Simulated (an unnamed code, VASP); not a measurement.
Li2O: VASP beside the unnamed code

File INCAR:

```
SYSTEM = Li2O
PREC = Accurate
ENCUT = 650
EDIFF = 1E-8
ISMEAR = -1
SIGMA = 0.03
LREAL = .FALSE.
LASPH = .TRUE.
NELM = 120
ALGO = Normal
ISIF = 2
LWAVE = .FALSE.
LCHARG = .FALSE.
GGA = PS
LEFG = .TRUE.
NBANDS = 13
GGA_COMPAT = .FALSE.
```

The input KPOINTS:

```
Automatic mesh
0
G
  9 9 9
  0 0 0
```

The input POSCAR:

```
Li2O
1.0
   -0.0461900000      2.2864050000      2.2864050000
    2.2864050000     -0.0461900000      2.2864050000
    2.2864050000      2.2864050000     -0.0461900000
Li O
2 1
Direct
    0.2500000000      0.2500000000      0.2500000000
    0.7500000000      0.7500000000      0.7500000000
    0.0000000000      0.0000000000      0.0000000000
```

Input for the unnamed code:

```yaml
crystal:
  lattice:
    - [-0.04619, 2.286405, 2.286405]
    - [2.286405, -0.04619, 2.286405]
    - [2.286405, 2.286405, -0.04619]
  atoms:
    - { symbol: Li, position: [0.25, 0.25, 0.25] }
    - { symbol: Li, position: [0.75, 0.75, 0.75] }
    - { symbol: O, position: [0.0, 0.0, 0.0] }
kpoints:
  mp_grid: { grid: [9, 9, 9] }
scf:
  occupations: { method: fermi_dirac, width: 0.03 }
hamiltonian:
  xc: pbesol
  pseudopotentials: { kind: all_electron, datasets: crystal }
output:
  forces: true
  stress: true
  eigenvalues: true
  efg: { contact_densities: true }
```

Change from the starting cell: equal xy, yz and zx shear strains of -2 %, crystal datasets.

Alike in both runs: task electric field gradients; functional PBEsol; k mesh 9 × 9 × 9; occupations fermi-dirac, width 0.03 eV; no spin polarisation.

|  | VASP | unnamed code |
| --- | --- | --- |
| version | VASP 6.6.1 | unnamed code |
| potentials or method | VASP PAW PBE potentials, release 64 (Li_sv, O), cutoff 650 eV | all-electron PAW with datasets made for the crystal, scalar-relativistic |

The unnamed code gave:

| Quantity | Value |
| --- | --- |
| gap on the k mesh at the Fermi level (eV) | 4.89 |
| pressure (GPa) | -2.0 |
| traceless stress, the component that is largest in VASP (GPa) | 1.12 |
| rms of the force components (eV/Å) | 0.005 |
| size of Vzz on the site where it differs most (V/Å²) | 6.4 |

Which values does VASP return?

gap on the k mesh at the Fermi level (eV): 4.88; pressure (GPa): -2.1; traceless stress, the component that is largest in VASP (GPa): 1.16; rms of the force components (eV/Å): 0.009; size of Vzz on the site where it differs most (V/Å²): 6.7.

VASP's potentials were made for PBE, not for PBEsol. Atom by atom the forces differ by 0.004 eV/Å (rms over components). The unnamed code ran all-electron here, and VASP with PAW potentials.

Run times:

- unnamed code: 8.1 s of wall time on 1 thread of an Arm Neoverse V1, started by `dft run input.yaml --threads 1 --pin off --max-ram 4096MiB --backend cpu --events-out ev --progress --plain --runs-dir out`.

Each run was timed once on a host shared with other jobs, which can slow it. A time includes anything else that the run computed. The unnamed code was a development build. These times show the scale of the cost.
